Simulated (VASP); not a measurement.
# Ti2SeS (P4/mmm) in VASP: further runs

The runs below take Ti2SeS through single point, with PBE.

All numbers are computed with VASP 6.6.1; they aren't measurements. Logs are shortened: lines on timing, memory, paths and dates and some standing lists are left out, and cuts for length are marked.

## 1. The cell of the first run

The structure is tetragonal, space group P4/mmm (No. 123). The conventional cell has a = 3.128 Å, b = 3.128 Å, c = 6.318 Å, α = 90.00°, β = 90.00°, γ = 90.00°. Ti (site symmetry 4mm) has 4 S at 2.65 Å and 4 Se at 2.78 Å and 6 Ti at 2.93 to 3.38 Å within 3.5 Å. Se (site symmetry 4/mmm) has 8 Ti at 2.78 Å and 4 Se at 3.13 Å and 2 S at 3.16 Å within 3.7 Å. Within 3.5 Å of S (site symmetry 4/mmm) lie 8 Ti at 2.65 Å and 4 S at 3.13 Å and 2 Se at 3.16 Å.

The cell was generated, and may not be a known phase.

## 2. Single point, PBE, collinear spin

Input file INCAR:

```
SYSTEM = Ti2SeS
PREC     = Accurate       ! precision mode
ENCUT    = 500            ! plane-wave cutoff, eV
EDIFF    = 1E-6           ! SCF threshold, eV
ISMEAR   = 0              ! smearing method
SIGMA    = 0.15           ! smearing width, eV
LREAL    = .False.        ! projectors in reciprocal space
LASPH    = .True.         ! aspherical terms in the spheres
NELM     = 200            ! most SCF steps
ALGO     = Normal         ! electronic algorithm
ISIF     = 2              ! what is computed and relaxed
LWAVE    = .False.        ! write WAVECAR
LCHARG   = .False.        ! write CHGCAR
ISPIN    = 2              ! spin polarisation
MAGMOM   = 1 1 0 0        ! initial moments
LORBIT   = 11             ! projections on sites
LMAXMIX  = 4              ! l up to which the mixer works
GGA      = PE             ! functional
NBANDS   = 30             ! bands
GGA_COMPAT= .False.
```

Input file KPOINTS:

```
Automatic mesh
0
Gamma
  4 4 2
  0 0 0
```

Input file POSCAR:

```
Ti2SeS
1.0
    3.1280986451      0.0000000000      0.0000000000
    0.0000000000      3.1280986451      0.0000000000
    0.0000000000      0.0000000000      6.3177009531
Ti Se S
2 1 1
Direct
    0.5000000000      0.5000000000      0.2322036224
    0.5000000000      0.5000000000      0.7677963776
    0.0000000000      0.0000000000      0.5000000000
    0.0000000000      0.0000000000      0.0000000000
```

Potentials or basis: VASP PAW PBE potentials, release 64 (Ti_sv, Se, S).

The run is started by

```
$ cat potpaw_PBE.64/Ti_sv/POTCAR potpaw_PBE.64/Se/POTCAR potpaw_PBE.64/S/POTCAR > POTCAR
$ mpirun -np 1 vasp_std > vasp.out
```

OUTCAR:

```text
SYSTEM = Ti2SeS
   PREC = Accurate
   ENCUT = 500
   EDIFF = 1E-6
   ISMEAR = 0
   LREAL = .False.
   LASPH = .True.
   NELM = 200
   ISIF = 2
   ISPIN = 2
   LORBIT = 11
   GGA = PE

 ion  position               nearest neighbor table
   1  0.500  0.500  0.232-   4 2.65   4 2.65   4 2.65   4 2.65   3 2.78   3 2.78   3 2.78   3 2.78

   2  0.500  0.500  0.768-   4 2.65   4 2.65   4 2.65   4 2.65   3 2.78   3 2.78   3 2.78   3 2.78

   3  0.000  0.000  0.500-   1 2.78   2 2.78   1 2.78   2 2.78   1 2.78   2 2.78   1 2.78   2 2.78

   4  0.000  0.000  0.000-   1 2.65   2 2.65   1 2.65   2 2.65   1 2.65   2 2.65   1 2.65   2 2.65

  LATTYP: Found a simple tetragonal cell.
 ALAT       =     3.1280986451
 C/A-ratio  =     2.0196616763

  Lattice vectors:

 A1 = (   3.1280986451,   0.0000000000,   0.0000000000)
 A2 = (   0.0000000000,   3.1280986451,   0.0000000000)
 A3 = (   0.0000000000,   0.0000000000,   6.3177009531)

Analysis of symmetry for initial positions (statically):
=====================================================================
 Subroutine PRICEL returns:
 Original cell was already a primitive cell.

 Routine SETGRP: Setting up the symmetry group for a
 simple tetragonal supercell.

 Subroutine GETGRP returns: Found 16 space group operations
 (whereof 16 operations were pure point group operations)
 out of a pool of 16 trial point group operations.

The static configuration has the point symmetry D_4h.

Analysis of symmetry for dynamics (positions and initial velocities):
=====================================================================
 Subroutine PRICEL returns:
 Original cell was already a primitive cell.

 Routine SETGRP: Setting up the symmetry group for a
 simple tetragonal supercell.

 Subroutine GETGRP returns: Found 16 space group operations
 (whereof 16 operations were pure point group operations)
 out of a pool of 16 trial point group operations.

The dynamic configuration has the point symmetry D_4h.

Analysis of structural, dynamic, and magnetic symmetry:
=====================================================================
 Subroutine PRICEL returns:
 Original cell was already a primitive cell.

 Routine SETGRP: Setting up the symmetry group for a
 simple tetragonal supercell.

 Subroutine GETGRP returns: Found 16 space group operations
 (whereof 16 operations were pure point group operations)
 out of a pool of 16 trial point group operations.

The overall configuration has the point symmetry D_4h.

 Subroutine INISYM returns: Found 16 space group operations
 (whereof 16 operations are pure point group operations),
 and found     1 'primitive' translations

----------------------------------------------------------------------------------------

                                     Primitive cell

  volume of cell :      61.8187

  direct lattice vectors                    reciprocal lattice vectors
     3.128098645  0.000000000  0.000000000     0.319683013  0.000000000  0.000000000
     0.000000000  3.128098645  0.000000000     0.000000000  0.319683013  0.000000000
     0.000000000  0.000000000  6.317700953     0.000000000  0.000000000  0.158285428

  length of vectors
     3.128098645  3.128098645  6.317700953     0.319683013  0.319683013  0.158285428

  position of ions in fractional coordinates (direct lattice)
     0.500000000  0.500000000  0.232203622
     0.500000000  0.500000000  0.767796378
     0.000000000  0.000000000  0.500000000
     0.000000000  0.000000000  0.000000000

  ion indices of the primitive-cell ions
   primitive index   ion index
                 1           1
                 2           2
                 3           3
                 4           4

----------------------------------------------------------------------------------------

 KPOINTS: Automatic mesh

Automatic generation of k-mesh.
 Grid dimensions read from file:
 generate k-points for:    4    4    2

 Generating k-lattice:

  Cartesian coordinates                     Fractional coordinates (reciprocal lattice)
     0.079920753  0.000000000  0.000000000     0.250000000  0.000000000  0.000000000
     0.000000000  0.079920753  0.000000000     0.000000000  0.250000000  0.000000000
     0.000000000  0.000000000  0.079142714     0.000000000  0.000000000  0.500000000

  Length of vectors
     0.079920753  0.079920753  0.079142714

  Shift w.r.t. Gamma in fractional coordinates (k-lattice)
     0.000000000  0.000000000  0.000000000

 Subroutine IBZKPT returns following result:
 ===========================================

 Found     12 irreducible k-points:

 Following reciprocal coordinates:
            Coordinates               Weight
  0.000000  0.000000  0.000000      1.000000
  0.250000  0.000000  0.000000      4.000000
  0.500000  0.000000  0.000000      2.000000
  0.250000  0.250000  0.000000      4.000000
  0.500000  0.250000  0.000000      4.000000
  0.500000  0.500000  0.000000      1.000000
  0.000000  0.000000  0.500000      1.000000
  0.250000  0.000000  0.500000      4.000000
  0.500000  0.000000  0.500000      2.000000
  0.250000  0.250000  0.500000      4.000000
  0.500000  0.250000  0.500000      4.000000
  0.500000  0.500000  0.500000      1.000000
   k-points           NKPTS =     12   k-points in BZ     NKDIM =     12   number of bands    NBANDS=     30
   number of dos      NEDOS =    301   number of ions     NIONS =      4
   total plane-waves  NPLWV =  27648
   dimension x,y,z NGX =    24 NGY =   24 NGZ =   48
   dimension x,y,z NGXF=    48 NGYF=   48 NGZF=   96
   ions per type =               2   1   1
   NGX,Y,Z   is equivalent  to a cutoff of  12.76, 12.76, 12.63 a.u.
   NGXF,Y,Z  is equivalent  to a cutoff of  25.51, 25.51, 25.26 a.u.
 SYSTEM =  Ti2SeS
   PREC   = accura    normal or accurate (medium, high low for compatibility)
   ISTART =      0    job   : 0-new  1-cont  2-samecut
   ICHARG =      2    charge: 1-file 2-atom 10-const
   ISPIN  =      2    spin polarized calculation?
   LNONCOLLINEAR =      F non collinear calculations
   LSORBIT =      F    spin-orbit coupling
   LASPH  =      T    aspherical Exc in radial PAW
   ENCUT  =  500.0 eV  36.75 Ry    6.06 a.u.   5.70  5.70 11.52*2*pi/ulx,y,z
   NELM   =    200;   NELMIN=  2; NELMDL= -5     # of ELM steps
   EDIFF  = 0.1E-05   stopping-criterion for ELM
   LREAL  =      F    real-space projection
   EDIFFG = 0.1E-04   stopping-criterion for IOM
   NSW    =      0    number of steps for IOM
   IBRION =     -1    ionic relax: 0-MD 1-quasi-New 2-CG
   NFREE  =      0    steps in history (QN), initial steepest desc. (CG)
   ISIF   =      2    stress and relaxation
   ISYM   =      2    0-nonsym 1-usesym 2-fastsym
   POTIM  = 0.5000    time-step for ionic-motion
   TEBEG  =    0.0;   TEEND  =   0.0 temperature during run
   PSTRESS=    0.0 pullay stress
   NELECT =      36.0000    total number of electrons
   NUPDOWN=      -1.0000    fix difference up-down
   EMIN   =  10.00;   EMAX   =-10.00  energy-range for DOS
   EFERMI =   0.00;   METHOD = LEGACY
   ISMEAR =     0;   SIGMA  =   0.15  broadening in eV -4-tet -1-fermi 0-gaus
   EFERMI_NEDOS =   21; number of points for ismear=-14 and -15
   IALGO  =     38    algorithm
   IMIX   =      4    mixing-type and parameters
     AMIX     =   0.40;   BMIX     =  1.00
     AMIX_MAG =   1.60;   BMIX_MAG =  1.00
  volume/ion in A,a.u.               =      15.45       104.29
  Fermi-wavevector in a.u.,A,eV,Ry     =   1.367107  2.583457 25.429019  1.868980
  Thomas-Fermi vector in A             =   2.493188
   LORBIT       =     11    0 simple, 1 ext, 2 COOP (PROOUT), +10 PAW based schemes
   GGA     = PE    functional components
   LHFCALC =     F    Hartree Fock is set to
   AEXX    =    0.0000 exact exchange contribution
   IVDW    =     0    specifies the selected vdW correction
   LEPSILON=     F    determine dielectric tensor
   LRPA    =     F    only Hartree local field effects (RPA)
 spin polarized calculation
 Gauss-broadening in eV      SIGMA  =   0.15
  energy-cutoff  :      500.00
  volume of cell :       61.82
 maximum number of plane-waves:      1592
 NGX is ok and might be reduce to    24
   NGX = 11   NGY = 11   NGZ = 23

 number of electron      36.0000000 magnetization      -0.0009833

 number of electron      36.0000000 magnetization       0.0005352

 Free energy of the ion-electron system (eV)
  ---------------------------------------------------
  ext. energy  EPLUGINS =         0.00000000
  ---------------------------------------------------
  free energy    TOTEN  =       -26.83972430 eV

  energy without entropy =      -26.78594343  energy(sigma->0) =      -26.81283387

 E-fermi :   9.7572     XC(G=0): -11.7700

 val. band max:        9.7116995580   @ k =   0.2500   0.2500   0.5000
 cond. band min:       9.8895748243   @ k =   0.2500   0.2500   0.0000
 fundamental gap:      0.1778752664
 Fermi energy:         9.7572291023

 spin component 1

 k-point     1 :       0.0000    0.0000    0.0000
  band No.  band energies     occupation
      1     -47.5257      1.00000
      2     -47.5029      1.00000
      3     -23.9104      1.00000
      4     -23.7270      1.00000
      5     -23.7270      1.00000
      6     -23.7043      1.00000
[... 385 lines left out ...]
     29      16.0682      0.00000
     30      16.0682      0.00000
 Fermi energy:         9.7572291023

 spin component 2

 k-point     1 :       0.0000    0.0000    0.0000
  band No.  band energies     occupation
      1     -47.5255      1.00000
      2     -47.5027      1.00000
      3     -23.9102      1.00000
      4     -23.7268      1.00000
      5     -23.7268      1.00000
      6     -23.7041      1.00000
[... 385 lines left out ...]
     29      16.0683      0.00000
     30      16.0683      0.00000

------------------------ aborting loop because EDIFF is reached ----------------------------------------

  FORCE on cell =-STRESS in cart. coord.  units (eV):
  Direction    XX          YY          ZZ          XY          YZ          ZX
  --------------------------------------------------------------------------------------
  -------------------------------------------------------------------------------------
  Total        0.0142214      0.0142214      0.0086518      0.0000000      0.0000000     -0.0000000
  in kB        0.3685801      0.3685801      0.2242312      0.0000000      0.0000000     -0.0000000
  external PRESSURE =       0.3204638 kB  Pullay stress =       0.0000000 kB

 VOLUME and BASIS-vectors are now :
 -----------------------------------------------------------------------------
  energy-cutoff  :      500.00
  volume of cell :       61.82
      direct lattice vectors                 reciprocal lattice vectors
     3.128098645  0.000000000  0.000000000     0.319683013  0.000000000  0.000000000
     0.000000000  3.128098645  0.000000000     0.000000000  0.319683013  0.000000000
     0.000000000  0.000000000  6.317700953     0.000000000  0.000000000  0.158285428

 POSITION                                       TOTAL-FORCE (eV/Angst)
 -----------------------------------------------------------------------------------
      1.56405      1.56405      1.46699         0.000000     -0.000000      0.001406
      1.56405      1.56405      4.85071         0.000000     -0.000000     -0.001406
      0.00000      0.00000      3.15885        -0.000000      0.000000      0.000000
      0.00000      0.00000      0.00000        -0.000000      0.000000      0.000000
 -----------------------------------------------------------------------------------
    total drift:                                0.000000     -0.000000      0.000000

  FREE ENERGIE OF THE ION-ELECTRON SYSTEM (eV)
  ---------------------------------------------------
  free  energy   TOTEN  =       -26.8397243039 eV

  energy  without entropy=      -26.7859434276  energy(sigma->0) =      -26.81283387

 total charge

# of ion       s       p       d       tot
------------------------------------------
    1        2.147   6.091   1.975  10.214
    2        2.147   6.091   1.975  10.214
    3        1.451   2.399   0.071   3.921
    4        1.321   2.403   0.000   3.724
--------------------------------------------------
tot          7.066  16.985   4.021  28.072

 magnetization (x)

# of ion       s       p       d       tot
------------------------------------------
    1        0.000   0.000   0.000   0.000
    2        0.000   0.000   0.000   0.000
    3       -0.000  -0.000   0.000  -0.000
    4       -0.000  -0.000   0.000  -0.000
--------------------------------------------------
tot          0.000  -0.000   0.000   0.000
```

It took 52 s on 1 thread of Intel Xeon (Emerald Rapids), shared host; peak memory 0.2 GiB.

What came out:

```yaml
Free_energy: -26.8397 eV
Pressure: 0.0 GPa
Band_gap_on_the_k_mesh: zero (filled and empty bands overlap)
Net_moment: 0.00 μB per cell
Valence_electrons_inside_the_program's_atomic_spheres: Ti 10.21; Se 3.92; S 3.72
```

Caveat: the k points lie up to 0.50 Å⁻¹ apart, too coarse for converged energies and pressures of a metal.

(Part 1 of 2 ends here.)

The gap in the log of VASP goes by the Fermi energy; the results here count the filled bands.